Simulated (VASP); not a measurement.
Wanted: the native input for a VASP 6.6.1 run.

| Quantity | Value |
| --- | --- |
| Task | single point |
| Functional | r2SCAN |
| Dispersion | rVV10 |
| Potentials or basis | VASP PAW PBE potentials, release 64 (Na_pv, Cl) |
| Cutoff | 550 eV |
| k mesh | 12 × 12 × 12 |
| Occupations | gaussian, width 0.02 eV |
| Spin | no spin polarisation |
| Dipole correction | no |
| Further INCAR settings | ALGO = Normal; EDIFF = 1e-06; NBANDS = 14 |

The system is NaCl.

```
Na Cl
1.0
     0.00000    2.43716    2.43716
     2.43716    0.00000    2.43716
     2.43716    2.43716    0.00000
Na Cl
1 1
Direct
  0.00000 0.00000 0.00000
  0.50000 0.50000 0.50000
```

These files were run (other wordings do the same):

POSCAR

```
NaCl
1.0
    0.0000000000      2.4371609134      2.4371609134
    2.4371609134      0.0000000000      2.4371609134
    2.4371609134      2.4371609134      0.0000000000
Na Cl
1 1
Direct
    0.0000000000      0.0000000000      0.0000000000
    0.5000000000      0.5000000000      0.5000000000
```

INCAR.step1

```
PREC     = Accurate       # precision mode
ENCUT    = 550            # plane-wave cutoff, eV
ISMEAR   = 0              # smearing method
SIGMA    = 0.02           # smearing width, eV
LREAL    = F              # projectors in reciprocal space
LASPH    = T              # aspherical terms in the spheres
NELM     = 120            # most SCF steps
NBANDS   = 14             # bands
GGA      = PE             # functional
ALGO     = Normal         # electronic algorithm
EDIFF    = 1E-5           # SCF threshold, eV
LWAVE    = T              # write WAVECAR
LCHARG   = F              # write CHGCAR
GGA_COMPAT= F
```

INCAR.step2

```
PREC     = Accurate       # precision mode
ENCUT    = 550            # plane-wave cutoff, eV
EDIFF    = 1E-6           # SCF threshold, eV
ISMEAR   = 0              # smearing method
SIGMA    = 0.02           # smearing width, eV
LREAL    = F              # projectors in reciprocal space
LASPH    = T              # aspherical terms in the spheres
NELM     = 120            # most SCF steps
ALGO     = Normal         # electronic algorithm
ISIF     = 2              # what is computed and relaxed
LWAVE    = F              # write WAVECAR
LCHARG   = F              # write CHGCAR
METAGGA  = R2SCAN         # meta-GGA
LMIXTAU  = T            
LUSE_VDW = T            
IVDW_NL  = 2            
BPARAM   = 11.95        
CPARAM   = 0.0093       
NBANDS   = 14             # bands
ISTART   = 1            
GGA_COMPAT= F
```

KPOINTS

```
Automatic mesh
0
Gamma
  12 12 12
```

Potentials or basis: VASP PAW PBE potentials, release 64 (Na_pv, Cl).

Launch:

```console
$ cat potpaw_PBE.64/Na_pv/POTCAR potpaw_PBE.64/Cl/POTCAR > POTCAR
$ cp INCAR.step1 INCAR
$ mpirun -np 1 vasp_std > vasp.out
$ cp INCAR.step2 INCAR
$ mpirun -np 1 vasp_std > vasp.out
```

Results of the run:

```
Pressure               : 29.7 GPa
Band gap on the k mesh : 7.64 eV (least direct gap 8.40 eV)
```

Caveat: the cell stands under pressure; the PAW data sets were made with another functional, which shifts forces and pressure a little.

Wall time 4.1 min on 1 thread of Intel Xeon 8481C, with other jobs on the host, peak memory 0.27 GiB.
